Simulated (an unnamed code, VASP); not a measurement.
One calculation of B3C, two programs

```
B C
1.0
     2.04606    1.18129    3.34211
    -2.04606    1.18129    3.34211
     0.00000   -2.36259    3.34211
B C
6 2
Cartesian
  1.5167 0.2644 5.8487
  -0.5294 -1.4457 5.8487
  0.9873 -1.1813 4.1776
  0.5294 1.4457 4.1776
  -1.5167 -0.2644 4.1776
  -0.9873 1.1813 5.8487
  0.0000 0.0000 0.0000
  0.0000 0.0000 5.0132
```

Change from the starting cell: species swapped into the IrF3 type (R-3c, No. 167).

Alike in both runs: functional PBE; k mesh 4 × 4 × 4; occupations gaussian, width 0.2 eV; no spin polarisation.

The unnamed code relaxed the structure, and its values are those at the end. VASP's run is a single point on that final structure, the one shown.

```csv
,VASP,unnamed code
version,VASP 6.6.1,unnamed code
potentials or method,"VASP PAW PBE potentials, release 64 (B, C), cutoff 600 eV","scalar-relativistic, plane waves, PAW"
valence electrons in the cell,26,26
```

|  | VASP | unnamed code | unnamed code less VASP |
| --- | --- | --- | --- |
| gap on the k mesh at the Fermi level (eV) | none | none | - |
| pressure (GPa) | -0.3 | -0.3 | +0.06 |
| rms of the force components (eV/Å) | 0.006 | 0.005 | -0.0006 |

A gap of «none» marks a metal or a gap that the smearing closes.

The k mesh is coarse, so the values compare programs but aren't converged.

How long it took:

- unnamed code: 45 s of wall time on 1 thread of an Intel Xeon at 2.5 GHz (Skylake/Cascade Lake), started by `dft run input.yaml --threads 1 --pin off --max-ram 2560MiB --backend cpu --events-out ev --progress --plain --runs-dir out`.

Each time is that of a single run on a host shared with other jobs, which can slow it. The unnamed code's time covers its whole relaxation, of 10 steps. The unnamed code was a development build.
